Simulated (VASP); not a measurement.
# Nb2PdSe5: single point with PBE

The system is Nb2PdSe5.

```
Nb Pd Se
1.0
    -2.32993    2.32993    6.77381
     2.32993   -2.32993    6.77381
     2.32993    2.32993   -6.77381
Nb Pd Se
2 1 5
Direct
  0.75394 0.75394 0.00000
  0.24606 0.24606 0.00000
  0.00000 0.00000 0.00000
  0.50000 0.50000 0.00000
  0.85830 0.35830 0.50000
  0.35830 0.85830 0.50000
  0.14170 0.64170 0.50000
  0.64170 0.14170 0.50000
```

The cell was generated, and may not be a known phase.

* Program: VASP 6.6.1
* Task: single point
* Functional: PBE
* Potentials or basis: VASP PAW PBE potentials, release 64 (Nb_sv, Pd, Se)
* Cutoff: 520 eV
* k mesh: 4 × 4 × 4
* Occupations: gaussian, width 0.15 eV
* Spin: no spin polarisation

* Pressure: 0.0 GPa
* Largest force: 0.027 eV/Å
* Band gap on the k mesh: 0.04 eV (least direct gap 0.14 eV)

Forces on the atoms (eV/Å):
```
Nb   0.000  0.000  0.018
Nb   0.000  0.000 -0.018
Pd   0.000  0.000  0.000
Se   0.000  0.000  0.000
Se   0.000  0.000  0.027
Se   0.000  0.000  0.027
Se   0.000  0.000 -0.027
Se   0.000  0.000 -0.027
```

Levels at points of the mesh, in eV from the valence-band top:
| k point | band 31 | band 32 | band 33 | band 34 | band 35 | band 36 |
| --- | --- | --- | --- | --- | --- | --- |
| (0.00, 0.00, 0.00) | -1.16 | -0.93 | -0.93 | 0.08 | 0.28 | 1.18 |
| (0.50, 0.00, 0.00) | -0.73 | -0.48 | -0.34 | 0.15 | 0.48 | 1.29 |
| (0.50, 0.50, 0.00) | -0.49 | -0.06 | -0.05 | 0.09 | 0.44 | 0.58 |
| (0.50, 0.50, 0.50) | -1.25 | -0.80 | -0.80 | 0.08 | 0.46 | 0.46 |

Wall time 7.8 min on 1 thread of Intel Xeon 8259CL (shared host), peak memory 0.46 GiB.

Caveat: the smearing spreads over this small gap. A k mesh can miss the band edges.
